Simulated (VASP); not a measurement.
Here is a VASP 6.6.1 calculation.

Contents of INCAR:

```
PREC     = Accurate       # precision mode
ENCUT    = 500            # plane-wave cutoff, eV
EDIFF    = 1E-7           # SCF threshold, eV
ISMEAR   = -1             # smearing method
SIGMA    = 0.05           # smearing width, eV
LREAL    = False          # projectors in reciprocal space
LASPH    = True           # aspherical terms in the spheres
NELM     = 120            # most SCF steps
ALGO     = Normal         # electronic algorithm
ISIF     = 8              # what is computed and relaxed
LWAVE    = False          # write WAVECAR
LCHARG   = False          # write CHGCAR
GGA      = CA             # functional
IBRION   = 2              # ionic algorithm
NSW      = 80             # ionic steps
EDIFFG   = -0.03          # ionic threshold
GGA_COMPAT= False        
NELMIN   = 4
```

KPOINTS

```
Automatic mesh
0
Gamma
  7 7 4
```

The input POSCAR:

```
Ti
1.0
    2.9500000000      0.0000000000      0.0000000000
   -1.4750000000      2.5547750000      0.0000000000
    0.0000000000      0.0000000000      4.6800000000
Ti
2
Direct
    0.3333333333      0.6666666667      0.2500000000
    0.6666666667      0.3333333333      0.7500000000
```

Potentials or basis: VASP PAW LDA potentials, release 64 (Ti_sv).

Launch:

```sh
$ cat potpaw_LDA.64/Ti_sv/POTCAR > POTCAR
$ mpirun -np 1 vasp_std > vasp.out
```

Question: Estimate the relaxed volume.

Answer: 16.11 Å³/atom.

Question: What does it give for the relaxed cell?

Answer: a = 2.862 Å, b = 2.862 Å, c = 4.541 Å, α = 90.00°, β = 90.00°, γ = 120.00°.

Step by step:
| step | energy change (eV) | largest force (eV/Å) | pressure (GPa) | volume (Å³) |
| --- | --- | --- | --- | --- |
| 1 | 0.0000 | 0.0000 | -9.83 | 35.27 |
| 2 | -0.0377 | 0.0000 | 9.78 | 30.03 |
| 3 | -0.1007 | 0.0000 | -0.09 | 32.22 |

LDA usually gives volumes a few per cent too small. Zero-point motion and thermal expansion aren't in these numbers.

The LDA cell relaxation behind this (2 atoms in its input) took 37 s on one MPI rank of Intel Xeon 8481C. The host was shared with other jobs, which can slow a run.
